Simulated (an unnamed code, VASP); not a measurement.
**ZnHg2Te3 in VASP and in the unnamed code**

POSCAR

```
ZnHg2Te3
1.0
    7.2621488019      0.0000000000      0.0000000000
   -3.6310744009      6.2892053485      0.0000000000
    0.0000000000      0.0000000000      4.2330333972
Zn Hg Te
1 2 3
Direct
    0.0000000000      0.0000000000      0.0000000000
    0.3333333333      0.6666666667      0.0000000000
    0.6666666667      0.3333333333      0.0000000000
    0.5000000000      0.0000000000      0.5000000000
    0.0000000000      0.5000000000      0.5000000000
    0.5000000000      0.5000000000      0.5000000000
```

File INCAR.step1:

```
ALGO = Normal
EDIFF = 1E-5
ENCUT = 550
GGA = PE
GGA_COMPAT = False
ISMEAR = -1
LASPH = True
LCHARG = False
LREAL = False
LWAVE = True
NBANDS = 36
NELM = 120
PREC = Accurate
SIGMA = 0.03
```

Contents of INCAR.step2:

```
ALGO = Normal
BPARAM = 11.95
CPARAM = 0.0093
EDIFF = 1E-6
ENCUT = 550
GGA_COMPAT = False
ISIF = 2
ISMEAR = -1
ISTART = 1
IVDW_NL = 2
LASPH = True
LCHARG = False
LMIXTAU = True
LREAL = False
LUSE_VDW = True
LWAVE = False
METAGGA = R2SCAN
NBANDS = 36
NELM = 120
PREC = Accurate
SIGMA = 0.03
```

File KPOINTS:

```
k-points
0
Gamma
  6 6 8
```

Input for the unnamed code:

```yaml
crystal:
  lattice:
    - [7.2621488019, 0.0, 0.0]
    - [-3.6310744009, 6.2892053485, 0.0]
    - [0.0, 0.0, 4.2330333972]
  atoms:
    - { symbol: Zn, position: [0.0, 0.0, 0.0] }
    - { symbol: Hg, position: [0.3333333333, 0.6666666667, 0.0] }
    - { symbol: Hg, position: [0.6666666667, 0.3333333333, 0.0] }
    - { symbol: Te, position: [0.5, 0.0, 0.5] }
    - { symbol: Te, position: [0.0, 0.5, 0.5] }
    - { symbol: Te, position: [0.5, 0.5, 0.5] }
kpoints:
  mp_grid: { grid: [6, 6, 8] }
  band_path:
    path:
      - [0.0, 0.0, 0.0]
      - [0.5, 0.0, 0.0]
      - [0.3333333333, 0.3333333333, 0.0]
      - [0.0, 0.0, 0.5]
      - [0.5, 0.0, 0.5]
      - [0.3333333333, 0.3333333333, 0.5]
    npoints: 1
hamiltonian:
  xc: r2scan
  dispersion: rvv10
scf:
  occupations: { method: fermi_dirac, width: 0.03 }
  n_extra_bands: 5
output:
  forces: true
  stress: true
  eigenvalues: true
```

Alike in both runs: task single point; functional r2SCAN; dispersion rVV10; k mesh 6 × 6 × 8; occupations fermi-dirac, width 0.03 eV; no spin polarisation.

```csv
,VASP,unnamed code
version,VASP 6.6.1,unnamed code
potentials or method,"VASP PAW PBE potentials, release 64 (Zn, Hg, Te)","plane waves, PAW"
plane-wave cutoff (eV),550,500
valence electrons in the cell,54,100
```

|  | VASP | unnamed code | unnamed code less VASP |
| --- | --- | --- | --- |
| pressure (GPa) | 0.4 | 0.1 | -0.31 |
| traceless stress, the component that is largest in VASP (GPa) | 0.40 | 0.31 | -0.096 |

VASP's potentials were made for PBE, not for r2SCAN. VASP's potentials hold 54 valence electrons a cell and the unnamed code's 100, so a difference there can come from the potentials and not from the codes.

Spin-orbit coupling is off throughout.

How long it took:

- unnamed code: 38 s of wall time on 2 threads of an Arm Neoverse V1, started by `dft run input.yaml --threads 2 --pin off --max-ram 2211MiB --backend cpu --events-out ev --progress --plain --runs-dir out`.

Each run was timed once on a host shared with other jobs, which can slow it. A time includes anything else that the run computed. The unnamed code was a development build.
